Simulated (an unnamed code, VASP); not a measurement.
**Two plane-wave programs on Ga3BSb2**

```xyz
6
Lattice="4.6226 0.0000 0.0000 0.0000 4.6226 0.0000 0.0000 0.0000 6.5829" Properties=species:S:1:pos:R:3 pbc="T T T"
Ga    2.3113    2.3113    0.0000
Ga    0.0000    0.0000    0.0000
Ga    2.3113    2.3113    3.2915
B     0.0000    0.0000    3.2915
Sb    0.0000    2.3113    1.7636
Sb    2.3113    0.0000    4.8193
```

Change from the starting cell: species swapped into the Li3MnAs2 type (P-4m2, No. 115).

Alike in both runs: task relaxation of cell and atoms; functional PBE; k mesh 4 × 4 × 4; occupations gaussian, width 0.1 eV; no spin polarisation.

|  | VASP | unnamed code |
| --- | --- | --- |
| version | VASP 6.6.1 | unnamed code |
| potentials or method | VASP PAW PBE potentials, release 64 (Ga_d, B, Sb) | scalar-relativistic, plane waves, PAW |
| plane-wave cutoff (eV) | 600 | 420 |
| valence electrons in the cell | 52 | 72 |

```tsv
	VASP	unnamed code	unnamed code less VASP
gap on the k mesh at the Fermi level, each at its own relaxed structure (eV)	none	none	-
relaxed volume (Å³/atom)	23.19	23.17	-0.019
relaxed length of the cell vector where the two differ most in proportion (Å)	8.563	8.530	-0.0327
```

A gap of «none» marks a metal or a gap that the smearing closes. VASP's potentials hold 52 valence electrons a cell and the unnamed code's 72, so a difference there can come from the potentials and not from the codes.

Neither program's run includes spin-orbit coupling.

Cost of the runs:

- unnamed code: 59 s of wall time on 1 thread of an AMD EPYC 9R45 (Zen 5), started by `dft run input.yaml --threads 1 --pin off --max-ram 2560MiB --backend cpu --events-out ev --progress --plain --runs-dir out`.

Each time is that of a single run on a host shared with other jobs, which can slow it. The unnamed code's time covers its whole relaxation, of 13 steps. The unnamed code was a development build. These times show the scale of the cost.
